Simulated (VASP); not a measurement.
# C in VASP: notebook

Aim: see how the results for C move with the level of theory and the settings. Levels: PBEsol, HSE06. Tasks: single point.

Everything below comes from runs of VASP 6.6.1. Logs are shortened: lines on timing, memory, paths and dates and some standing lists are left out, and cuts for length are marked.

## 1. The cell of the first run

The cell holds a disordered packing, 64 atoms: a = 7.534 Å, b = 7.534 Å, c = 7.534 Å, α = 90.00°, β = 90.00°, γ = 90.00°.

## 2. Single point, PBEsol

INCAR

```
PREC = Accurate
ENCUT = 520
EDIFF = 1E-6
ISMEAR = -1
SIGMA = 0.05
LREAL = Auto
LASPH = T
NELM = 120
ALGO = Normal
ISIF = 2
LWAVE = F
LCHARG = F
GGA = PS
NBANDS = 166
GGA_COMPAT = F
```

KPOINTS

```
regular mesh
0
Gamma
  1 1 1
```

POSCAR

```
C
1.0
    7.5340620000      0.0000000000      0.0000000000
    0.0000000000      7.5340620000      0.0000000000
    0.0000000000      0.0000000000      7.5340620000
C
64
Direct
    0.8847080000      0.0711930000      0.9745660000
    0.2175950000      0.9992160000      0.3601910000
    0.8395230000      0.4853510000      0.2162090000
    0.8291020000      0.2792350000      0.5991200000
    0.3657060000      0.9715060000      0.9354240000
    0.5283120000      0.0817770000      0.4296990000
    0.1671020000      0.5804090000      0.8548350000
    0.6916540000      0.4348890000      0.5162280000
    0.2385050000      0.2547540000      0.9157250000
    0.1531510000      0.2404280000      0.6035910000
    0.2562370000      0.4178010000      0.1642510000
    0.0776970000      0.6530230000      0.3808420000
    0.3792030000      0.2543480000      0.1946300000
    0.6505110000      0.4605710000      0.3111390000
    0.7553390000      0.6218370000      0.5539500000
    0.6462420000      0.7175540000      0.6625340000
    0.2218640000      0.4265560000      0.9773650000
    0.2501140000      0.3375220000      0.4642680000
    0.2422130000      0.8718310000      0.0211150000
    0.3075360000      0.6314720000      0.7110350000
    0.5739860000      0.3032630000      0.1915730000
    0.8807530000      0.1642370000      0.2920940000
    0.9444880000      0.7858640000      0.0911700000
    0.5382720000      0.0547870000      0.6298510000
    0.6079860000      0.3844780000      0.0106540000
    0.0040790000      0.5077930000      0.7681900000
    0.5327310000      0.6300200000      0.3049610000
    0.6390950000      0.9505700000      0.3194200000
    0.9591200000      0.3466910000      0.2819670000
    0.0027950000      0.3605160000      0.6575760000
    0.6263340000      0.7240280000      0.0406450000
    0.0826140000      0.0593750000      0.5225490000
    0.9260450000      0.6689200000      0.2501460000
    0.0128190000      0.8686780000      0.7982550000
    0.3893320000      0.6451510000      0.4066160000
    0.5193130000      0.4313950000      0.6252430000
    0.6783150000      0.1428760000      0.2711590000
    0.6029840000      0.2710410000      0.8517950000
    0.5372820000      0.5675380000      0.9627010000
    0.8306090000      0.9211100000      0.8394620000
    0.1717560000      0.0044420000      0.1580890000
    0.2907660000      0.1910450000      0.7388350000
    0.2577620000      0.7941650000      0.4278670000
    0.4823970000      0.2478160000      0.7070330000
    0.8957110000      0.0969090000      0.4755480000
    0.8701670000      0.2460050000      0.9394470000
    0.3518910000      0.5012440000      0.5402950000
    0.1031330000      0.7585930000      0.9482990000
    0.9705870000      0.9996770000      0.1326260000
    0.8172220000      0.4244080000      0.0158530000
    0.7982400000      0.7537510000      0.9539880000
    0.1014670000      0.9116780000      0.6556920000
    0.3542380000      0.1668970000      0.3707440000
    0.3731150000      0.9865650000      0.7303620000
    0.5953200000      0.7824700000      0.2115990000
    0.6994910000      0.9132300000      0.6641290000
    0.1311550000      0.4334430000      0.3308320000
    0.7653400000      0.2592840000      0.7791720000
    0.3031100000      0.1328910000      0.0520660000
    0.8794430000      0.7276810000      0.4396660000
    0.2703420000      0.8216010000      0.6346000000
    0.8597740000      0.5613250000      0.8864800000
    0.7921440000      0.9215040000      0.4767100000
    0.5129860000      0.5936780000      0.7633580000
```

Potentials or basis: VASP PAW PBE potentials, release 64 (C).

Run with:

```console
cat potpaw_PBE.64/C/POTCAR > POTCAR
mpirun -np 1 vasp_gam > vasp.out
```

OUTCAR:

```text
PREC = Accurate
   ENCUT = 520
   EDIFF = 1E-6
   ISMEAR = -1
   LREAL = Auto
   LASPH = T
   NELM = 120
   ISIF = 2
   GGA = PS

 ion  position               nearest neighbor table
   1  0.885  0.071  0.975-  46 1.35  49 1.46  40 1.58
   2  0.218  0.999  0.360-  41 1.56  53 1.63  32 1.65  43 1.65
   3  0.840  0.485  0.216-  29 1.47  33 1.55  50 1.59  14 1.60
   4  0.829  0.279  0.599-  58 1.45  30 1.51   8 1.68  45 1.73
   5  0.366  0.972  0.935-  19 1.36  54 1.55  59 1.57
   6  0.528  0.082  0.430-  24 1.52  53 1.53  28 1.54  37 1.71
   7  0.167  0.580  0.855-  26 1.49  17 1.54  20 1.56  48 1.59
   8  0.692  0.435  0.516-  15 1.51  36 1.54  14 1.59   4 1.68
   9  0.239  0.255  0.916-  17 1.38  59 1.46  42 1.47
  10  0.153  0.240  0.604-  18 1.47  42 1.50  30 1.51  32 1.59
  11  0.256  0.418  0.164-  17 1.43  13 1.56  57 1.57
  12  0.078  0.653  0.381-  33 1.51  60 1.66  57 1.74  43 1.76
  13  0.379  0.254  0.195-  53 1.49  21 1.51  59 1.52  11 1.56
  14  0.651  0.461  0.311-  27 1.56   8 1.59  21 1.60   3 1.60
  15  0.755  0.622  0.554-  16 1.37  60 1.50   8 1.51
  16  0.646  0.718  0.663-  15 1.37  56 1.53  64 1.57
  17  0.222  0.427  0.977-   9 1.38  11 1.43   7 1.54
[... 26 lines left out ...]
  44  0.482  0.248  0.707-  38 1.43  42 1.52  36 1.54  24 1.62
  45  0.896  0.097  0.476-  22 1.48  32 1.48  63 1.53   4 1.73
  46  0.870  0.246  0.939-   1 1.35  58 1.45  50 1.52
  47  0.352  0.501  0.540-  35 1.51  36 1.51  18 1.56  20 1.65
  48  0.103  0.759  0.948-  19 1.46  34 1.56   7 1.59  23 1.62
  49  0.971  1.000  0.133-   1 1.46  41 1.53  23 1.65  22 1.85
  50  0.817  0.424  0.016-  62 1.45  46 1.52   3 1.59  25 1.61
  51  0.798  0.754  0.954-  31 1.47  23 1.53  40 1.55  62 1.60
  52  0.101  0.912  0.656-  34 1.31  61 1.45  32 1.50
  53  0.354  0.167  0.371-  13 1.49   6 1.53   2 1.63  18 1.66
  54  0.373  0.987  0.730-  24 1.54   5 1.55  61 1.63  42 1.66
  55  0.595  0.782  0.212-  31 1.38  27 1.43  28 1.54
  56  0.699  0.913  0.664-  16 1.53  63 1.58  24 1.64  40 1.65
  57  0.131  0.433  0.331-  29 1.50  18 1.53  11 1.57  12 1.74
  58  0.765  0.259  0.779-  38 1.34  46 1.45   4 1.45
  59  0.303  0.133  0.052-   9 1.46  13 1.52   5 1.57  41 1.60  19 2.03
  60  0.879  0.728  0.440-  15 1.50  33 1.54  63 1.63  12 1.66
  61  0.270  0.822  0.635-  52 1.45  20 1.57  43 1.57  54 1.63
  62  0.860  0.561  0.886-  50 1.45  26 1.46  51 1.60
  63  0.792  0.922  0.477-  45 1.53  56 1.58  60 1.63  28 1.67
  64  0.513  0.594  0.763-  39 1.53  16 1.57  36 1.61  20 1.62

  LATTYP: Found a simple cubic cell.
 ALAT       =     7.5340620000

  Lattice vectors:

 A1 = (   7.5340620000,   0.0000000000,   0.0000000000)
 A2 = (   0.0000000000,   7.5340620000,   0.0000000000)
 A3 = (   0.0000000000,   0.0000000000,   7.5340620000)

Analysis of symmetry for initial positions (statically):
=====================================================================
 Subroutine PRICEL returns:
 Original cell was already a primitive cell.

 Routine SETGRP: Setting up the symmetry group for a
 simple cubic supercell.

 Subroutine GETGRP returns: Found  1 space group operations
 (whereof  1 operations were pure point group operations)
 out of a pool of 48 trial point group operations.

The static configuration has the point symmetry C_1 .

Analysis of symmetry for dynamics (positions and initial velocities):
=====================================================================
 Subroutine PRICEL returns:
 Original cell was already a primitive cell.

 Routine SETGRP: Setting up the symmetry group for a
 simple cubic supercell.

 Subroutine GETGRP returns: Found  1 space group operations
 (whereof  1 operations were pure point group operations)
 out of a pool of 48 trial point group operations.

The dynamic configuration has the point symmetry C_1 .

 Subroutine INISYM returns: Found  1 space group operations
 (whereof  1 operations are pure point group operations),
 and found     1 'primitive' translations

----------------------------------------------------------------------------------------

                                     Primitive cell

  volume of cell :     427.6491

  direct lattice vectors                    reciprocal lattice vectors
[... 145 lines left out ...]
 Grid dimensions read from file:
 generate k-points for:    1    1    1

 Generating k-lattice:

  Cartesian coordinates                     Fractional coordinates (reciprocal lattice)
     0.132730524  0.000000000  0.000000000     1.000000000  0.000000000  0.000000000
     0.000000000  0.132730524  0.000000000     0.000000000  1.000000000  0.000000000
     0.000000000  0.000000000  0.132730524     0.000000000  0.000000000  1.000000000

  Length of vectors
     0.132730524  0.132730524  0.132730524

  Shift w.r.t. Gamma in fractional coordinates (k-lattice)
     0.000000000  0.000000000  0.000000000

 Subroutine IBZKPT returns following result:
 ===========================================

 Found      1 irreducible k-points:

 Following reciprocal coordinates:
            Coordinates               Weight
  0.000000  0.000000  0.000000      1.000000
   k-points           NKPTS =      1   k-points in BZ     NKDIM =      1   number of bands    NBANDS=    166
   number of dos      NEDOS =    301   number of ions     NIONS =     64
   total plane-waves  NPLWV = 175616
   dimension x,y,z NGX =    56 NGY =   56 NGZ =   56
   dimension x,y,z NGXF=   112 NGYF=  112 NGZF=  112
   ions per type =              64
   NGX,Y,Z   is equivalent  to a cutoff of  12.36, 12.36, 12.36 a.u.
   NGXF,Y,Z  is equivalent  to a cutoff of  24.71, 24.71, 24.71 a.u.
 SYSTEM =  unknown system
   PREC   = accura    normal or accurate (medium, high low for compatibility)
   ISTART =      0    job   : 0-new  1-cont  2-samecut
   ICHARG =      2    charge: 1-file 2-atom 10-const
   ISPIN  =      1    spin polarized calculation?
   LNONCOLLINEAR =      F non collinear calculations
   LSORBIT =      F    spin-orbit coupling
   LASPH  =      T    aspherical Exc in radial PAW
   ENCUT  =  520.0 eV  38.22 Ry    6.18 a.u.  14.01 14.01 14.01*2*pi/ulx,y,z
   NELM   =    120;   NELMIN=  2; NELMDL= -5     # of ELM steps
   EDIFF  = 0.1E-05   stopping-criterion for ELM
   LREAL  =      T    real-space projection
   EDIFFG = 0.1E-04   stopping-criterion for IOM
   NSW    =      0    number of steps for IOM
   IBRION =     -1    ionic relax: 0-MD 1-quasi-New 2-CG
   NFREE  =      0    steps in history (QN), initial steepest desc. (CG)
   ISIF   =      2    stress and relaxation
   ISYM   =      2    0-nonsym 1-usesym 2-fastsym
   POTIM  = 0.5000    time-step for ionic-motion
   TEBEG  =    0.0;   TEEND  =   0.0 temperature during run
   PSTRESS=    0.0 pullay stress
   NELECT =     256.0000    total number of electrons
   NUPDOWN=      -1.0000    fix difference up-down
   EMIN   =  10.00;   EMAX   =-10.00  energy-range for DOS
   EFERMI =   0.00;   METHOD = LEGACY
   ISMEAR =    -1;   SIGMA  =   0.05  broadening in eV -4-tet -1-fermi 0-gaus
   EFERMI_NEDOS =   21; number of points for ismear=-14 and -15
   IALGO  =     38    algorithm
   IMIX   =      4    mixing-type and parameters
     AMIX     =   0.40;   BMIX     =  1.00
     AMIX_MAG =   1.60;   BMIX_MAG =  1.00
  volume/ion in A,a.u.               =       6.68        45.09
  Fermi-wavevector in a.u.,A,eV,Ry     =   1.379724  2.607301 25.900581  1.903639
  Thomas-Fermi vector in A             =   2.504667
   LORBIT       =      0    0 simple, 1 ext, 2 COOP (PROOUT), +10 PAW based schemes
   GGA     = PS    functional components
   LHFCALC =     F    Hartree Fock is set to
   AEXX    =    0.0000 exact exchange contribution
   IVDW    =     0    specifies the selected vdW correction
   LEPSILON=     F    determine dielectric tensor
   LRPA    =     F    only Hartree local field effects (RPA)
 non-spin polarized calculation
  energy-cutoff  :      520.00
  volume of cell :      427.65
 maximum number of plane-waves:      5757
   NGX = 29   NGY = 29   NGZ = 29

 number of electron     255.9999990 magnetization

 Free energy of the ion-electron system (eV)
  ---------------------------------------------------
  ext. energy  EPLUGINS =         0.00000000
  ---------------------------------------------------
  free energy    TOTEN  =      -568.17014140 eV

  energy without entropy =     -568.15803009  energy(sigma->0) =     -568.16408575

 E-fermi :   8.0283     XC(G=0): -12.3982

 val. band max:        7.8033095497   @ k =   0.0000   0.0000   0.0000
 cond. band min:       8.2532522552   @ k =   0.0000   0.0000   0.0000
 fundamental gap:      0.4499427055
 Fermi energy:         8.0282929424

 k-point     1 :       0.0000    0.0000    0.0000
  band No.  band energies     occupation
      1     -13.2962      2.00000
      2     -11.9774      2.00000
      3     -11.8596      2.00000
      4     -11.6291      2.00000
      5     -11.4650      2.00000
      6     -11.2611      2.00000
[... 132 lines left out ...]
    139      11.1698      0.00000
    140      11.2595      0.00000
 [bands above 140 left out]

------------------------ aborting loop because EDIFF is reached ----------------------------------------

  FORCE on cell =-STRESS in cart. coord.  units (eV):
  Direction    XX          YY          ZZ          XY          YZ          ZX
  --------------------------------------------------------------------------------------
  -------------------------------------------------------------------------------------
  Total       36.8552296    -64.6070721     10.3366672     19.9715976    -29.4518482      8.6869285
  in kB      138.0772517   -242.0488775     38.7260807     74.8231212   -110.3406570     32.5453735
  external PRESSURE =     -21.7485150 kB  Pullay stress =       0.0000000 kB

 VOLUME and BASIS-vectors are now :
 -----------------------------------------------------------------------------
  energy-cutoff  :      520.00
  volume of cell :      427.65
      direct lattice vectors                 reciprocal lattice vectors
     7.534062000  0.000000000  0.000000000     0.132730524  0.000000000  0.000000000
     0.000000000  7.534062000  0.000000000     0.000000000  0.132730524  0.000000000
     0.000000000  0.000000000  7.534062000     0.000000000  0.000000000  0.132730524

 POSITION                                       TOTAL-FORCE (eV/Angst)
 -----------------------------------------------------------------------------------
      6.66544      0.53637      7.34244         0.003090     -0.018949      0.002212
      1.63937      7.52816      2.71370         0.008744     -0.010505      0.012804
      6.32502      3.65666      1.62893        -0.025335      0.031240     -0.011158
      6.24651      2.10377      4.51381        -0.022574     -0.005522     -0.040419
      2.75525      7.31939      7.04754         0.072040      0.005984     -0.038128
      3.98034      0.61611      3.23738        -0.015792      0.001596      0.011326
[... 56 lines left out ...]
      5.96806      6.94267      3.59156        -0.002822     -0.017769     -0.009787
      3.86487      4.47281      5.75119        -0.019507      0.012550     -0.002843
 -----------------------------------------------------------------------------------
    total drift:                               -0.036669      0.052319     -0.069406

  FREE ENERGIE OF THE ION-ELECTRON SYSTEM (eV)
  ---------------------------------------------------
  free  energy   TOTEN  =      -568.1701413980 eV

  energy  without entropy=     -568.1580300945  energy(sigma->0) =     -568.16408575
```

It took 2.2 min on 1 thread of Oxide Virtual Turin-like, shared host; peak memory 0.34 GiB.

What came out:

```
Free energy   : -568.1701 eV
Pressure      : -2.2 GPa
Largest force : 0.086 eV/Å
```

Forces on the atoms (eV/Å):
```
C    0.003 -0.019  0.002
C    0.009 -0.011  0.013
C   -0.025  0.031 -0.011
C   -0.023 -0.006 -0.040
C    0.072  0.006 -0.038
C   -0.016  0.002  0.011
C    0.033  0.013  0.013
C    0.010 -0.037  0.000
C   -0.004 -0.026 -0.028
C   -0.018 -0.010  0.016
C   -0.005  0.025  0.054
C    0.048 -0.015  0.024
C    0.014  0.015 -0.004
C    0.008  0.000  0.007
C    0.047 -0.025 -0.025
C   -0.037  0.022  0.037
C   -0.011  0.079 -0.012
C    0.030 -0.003 -0.020
C   -0.011 -0.060  0.032
C    0.010  0.009 -0.003
C    0.002 -0.011  0.004
C    0.014  0.015 -0.028
C    0.014  0.019  0.023
C    0.023 -0.006  0.022
C    0.013 -0.004  0.005
C    0.002  0.009 -0.020
C    0.013 -0.023 -0.004
C    0.005 -0.042 -0.014
C    0.015 -0.027  0.008
C    0.015  0.005 -0.012
C   -0.011  0.023 -0.002
C    0.021  0.002 -0.004
C   -0.018 -0.003 -0.035
C   -0.014 -0.018  0.015
C   -0.025  0.013  0.000
C    0.010 -0.006  0.006
C    0.003  0.020 -0.015
C   -0.056 -0.026  0.038
C   -0.017 -0.013 -0.017
C   -0.056  0.019 -0.006
C   -0.019  0.012  0.023
C   -0.010 -0.025 -0.005
C   -0.016  0.018 -0.023
C   -0.017  0.000 -0.037
C   -0.018  0.015  0.022
C    0.045  0.021  0.036
C   -0.040 -0.005  0.015
C   -0.013 -0.041  0.004
C    0.009 -0.028  0.024
C   -0.016 -0.033  0.037
C    0.001 -0.014 -0.018
C   -0.016  0.015 -0.033
C   -0.021  0.006  0.022
C   -0.004 -0.012 -0.004
C    0.013  0.059  0.006
C    0.000  0.032  0.023
C   -0.001  0.016  0.002
C    0.023 -0.012 -0.082
C    0.016 -0.018  0.015
C    0.003  0.025  0.013
C    0.049 -0.014  0.004
C   -0.033  0.053 -0.025
C   -0.003 -0.018 -0.010
C   -0.020  0.013 -0.003
```

Caveat: the k points lie up to 0.83 Å⁻¹ apart, too coarse for converged energies, forces and pressures; the PAW data sets were made with another functional, which shifts forces and pressure a little.

(Continued in part 2 of 2.)
